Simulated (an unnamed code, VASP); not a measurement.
**One calculation of NbSiO4, two programs**

INCAR

```
SYSTEM = NbSiO4
  PREC = Accurate
  ENCUT = 600
  EDIFF = 1E-7
  ISMEAR = 0
  SIGMA = 0.1
  LREAL = .False.
  LASPH = .True.
  NELM = 60
  ALGO = Normal
  ISIF = 3
  LWAVE = .False.
  LCHARG = .False.
  GGA = PE
  IBRION = 2
  NSW = 90
  EDIFFG = -0.04
```

File KPOINTS:

```
regular mesh
0
Gamma
  6 6 4
  0 0 0
```

Contents of POSCAR:

```
NbSiO4
1.0
    3.5329351100      0.0000000000      0.0000000000
    0.0000000000      3.5329351100      0.0000000000
    0.0000000000      0.0000000000      5.0997052700
Nb Si O
1 1 4
Direct
    0.0000000000      0.0000000000      0.5000000000
    0.5000000000      0.5000000000      0.0000000000
    0.5000000000      0.0000000000      0.2657380100
    0.5000000000      0.0000000000      0.7342619900
    0.0000000000      0.5000000000      0.7342619900
    0.0000000000      0.5000000000      0.2657380100
```

Input for the unnamed code:

```yaml
crystal:
  lattice:
    - [3.53293511, 0.0, 0.0]
    - [0.0, 3.53293511, 0.0]
    - [0.0, 0.0, 5.09970527]
  atoms:
    - { symbol: Nb, position: [0.0, 0.0, 0.5] }
    - { symbol: Si, position: [0.5, 0.5, 0.0] }
    - { symbol: O, position: [0.5, 0.0, 0.26573801] }
    - { symbol: O, position: [0.5, 0.0, 0.73426199] }
    - { symbol: O, position: [0.0, 0.5, 0.73426199] }
    - { symbol: O, position: [0.0, 0.5, 0.26573801] }
basis:
  ecutwfc: 420
kpoints:
  mp_grid: { grid: [6, 6, 4] }
hamiltonian:
  xc: pbe
scf:
  occupations: { method: gaussian, width: 0.1 }
  lower_state_search: "off"
output:
  forces: true
  stress: true
  eigenvalues: true
relax:
  adjacent_minimum: "off"
  f_tol: 0.04
  max_steps: 70
  cell: { stress_tol: 0.4 }
```

Change from the starting cell: species swapped into the CaSnF4 type (P4/mmm, No. 123).

Alike in both runs: task relaxation of cell and atoms; functional PBE; k mesh 6 × 6 × 4; occupations gaussian, width 0.1 eV; no spin polarisation.

```csv
,VASP,unnamed code
version,VASP 6.6.1,unnamed code
potentials or method,"VASP PAW PBE potentials, release 64 (Nb_sv, Si, O)","scalar-relativistic, plane waves, PAW"
plane-wave cutoff (eV),600,420
valence electrons in the cell,41,41
```

```tsv
	VASP	unnamed code	unnamed code less VASP
gap on the k mesh at the Fermi level, each at its own relaxed structure (eV)	none	none	-
relaxed volume (Å³/atom)	9.31	9.33	+0.013
relaxed length of the cell vector where the two differ most in proportion (Å)	4.881	4.885	+0.0043
```

A gap of «none» marks a metal or a gap that the smearing closes.

Cost of the runs:

- unnamed code: 56 s of wall time on 1 thread of an Intel Xeon at 2.5 GHz (Skylake/Cascade Lake), started by `dft run input.yaml --threads 1 --pin off --max-ram 2560MiB --backend cpu --events-out ev --progress --plain --runs-dir out`.

Each time is that of a single run on a host shared with other jobs, which can slow it. The unnamed code's time covers its whole relaxation, of 9 steps. The unnamed code was a development build.
